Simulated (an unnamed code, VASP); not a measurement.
## SnO in VASP and in the unnamed code

```xyz
4
Lattice="3.8046 0.0000 0.0000 0.0000 3.8046 0.0000 0.0000 0.0000 4.4649" Properties=species:S:1:pos:R:3 pbc="T T T"
Sn    0.0000    1.9023    1.0829
Sn    1.9023    0.0000    3.3820
O     0.0000    0.0000    0.0000
O     1.9023    1.9023    0.0000
```

Alike in both runs: task single point; functional PBEsol; k mesh 10 × 10 × 8; occupations gaussian, width 0.15 eV; no spin polarisation.

|  | VASP | unnamed code |
| --- | --- | --- |
| version | VASP 6.6.1 | unnamed code |
| potentials or method | VASP PAW PBE potentials, release 64 (Sn_d, O) | scalar-relativistic, plane waves, PAW |
| plane-wave cutoff (eV) | 520 | 520 |
| valence electrons in the cell | 40 | 40 |

The unnamed code gave:

* gap on the k mesh at the Fermi level (eV): none
* pressure (GPa): 5.7
* traceless stress, the component that is largest in VASP (GPa): 1.91
* rms of the force components (eV/Å): 0.434

Q: What did VASP give for the same quantities?

A: gap on the k mesh at the Fermi level (eV): none; pressure (GPa): 6.1; traceless stress, the component that is largest in VASP (GPa): 1.87; rms of the force components (eV/Å): 0.476.

VASP's potentials were made for PBE, not for PBEsol. Atom by atom the forces differ by 0.042 eV/Å (rms over components). A gap of «none» marks a metal or a gap that the smearing closes.

Time and hardware:

- unnamed code: 10 s of wall time on 1 thread of an Intel Xeon Platinum 8259CL (Skylake/Cascade Lake), started by `dft run input.yaml --threads 1 --pin off --max-ram 2048MiB --backend cpu --events-out ev --progress --plain --runs-dir out`.

Each run was timed once on a shared host, so it is rough. A time includes anything else that the run computed. The unnamed code was a development build.
